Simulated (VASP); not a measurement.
Bi: electric field gradients with PBE

The system is Bi.

```
Bi
1.0
     0.00000    2.51465    2.51465
     2.51465    0.00000    2.51465
     2.51465    2.51465    0.00000
Bi
1
Direct
  0.00000 0.00000 0.00000
```

| Item | Value |
| --- | --- |
| Program | VASP 6.6.1 |
| Task | electric field gradients |
| Functional | PBE |
| Potentials or basis | VASP PAW PBE potentials, release 64 (Bi_d) |
| Cutoff | 520 eV |
| k mesh | 16 × 16 × 16 |
| Occupations | fermi-dirac, width 0.05 eV |
| Spin | no spin polarisation |
| Dipole correction | no |
| Further INCAR settings | ALGO = Normal; EDIFF = 1e-08; NBANDS = 14 |

```yaml
Pressure: -0.1 GPa
```

Levels at points of the mesh, in eV from the Fermi level:
| k point | band 4 | band 5 | band 6 | band 7 | band 8 | band 9 | band 10 | band 11 |
| --- | --- | --- | --- | --- | --- | --- | --- | --- |
| (0.00, 0.00, 0.00) | -23.06 | -23.06 | -13.49 | 4.77 | 4.77 | 4.77 | 8.56 | 9.04 |
| (0.50, 0.00, 0.00) | -22.99 | -22.99 | -10.75 | -5.20 | 3.24 | 3.24 | 7.19 | 8.57 |
| (0.50, 0.50, 0.00) | -22.97 | -22.97 | -9.69 | -4.41 | 0.32 | 0.32 | 4.00 | 5.19 |

Run time: 24 s on 1 thread of Intel(R) Xeon(R) 6975P-C (Granite Rapids), with other jobs on the host, peak memory 0.19 GiB.

Caveat: without QUAD_EFG the Cq values of the log hold for a quadrupole moment of 1 mb, not for the nuclei; spin-orbit coupling is left out, which moves the levels of the heavy elements.
